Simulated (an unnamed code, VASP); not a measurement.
## KCdCO3F: VASP beside the unnamed code

```
K Cd C O F
1.0
     5.13219    0.00000    0.00000
    -2.56610    4.44461    0.00000
     0.00000    0.00000    4.48933
K Cd C O F
1 1 1 3 1
Cartesian
  0.0000 0.0000 0.0000
  2.5661 1.4815 2.2447
  0.0000 2.9631 2.2447
  0.0000 1.6700 2.2447
  -1.1198 3.6096 2.2447
  1.1198 3.6096 2.2447
  2.5661 1.4815 0.0000
```

Alike in both runs: functional PBE; k mesh 6 × 6 × 6; occupations gaussian, width 0.02 eV; no spin polarisation.

The unnamed code relaxed the structure, and its values are those at the end. VASP's run is a single point on that final structure, the one shown.

|  | VASP | unnamed code |
| --- | --- | --- |
| version | VASP 6.6.1 | unnamed code |
| potentials or method | VASP PAW PBE potentials, release 64 (K_sv, Cd_sv_GW, C, O, F) | scalar-relativistic, plane waves, PAW |
| plane-wave cutoff (eV) | 700 | 600 |
| valence electrons in the cell | 58 | 58 |

The unnamed code gave:

```
gap on the k mesh at the Fermi level (eV) : 1.78
least direct gap on the mesh (eV)         : 1.78
pressure (GPa)                            : 0.0
rms of the force components (eV/Å)        : 0.000
```

Task: What did VASP give for the same quantities?

Result: gap on the k mesh at the Fermi level (eV): 1.78; least direct gap on the mesh (eV): 1.78; pressure (GPa): 0.3; rms of the force components (eV/Å): 0.097.

Cost of the runs:

|  | VASP | unnamed code |
| --- | --- | --- |
| wall time | not given | 39 s |
| run on | 1 core | 1 thread |
| processor | Intel Xeon Platinum 8375C (Ice Lake) | Intel Xeon Platinum 8375C (Ice Lake) |
| launch command | `mpirun -np 1 vasp_std > vasp.out` | `dft run input.yaml --threads 1 --pin off --max-ram 3072MiB --backend cpu --events-out ev --progress --plain --runs-dir out` |

Each run was timed once on a host shared with other jobs, which can slow it. The unnamed code's time covers its whole relaxation, of 3 steps. The unnamed code was a development build.
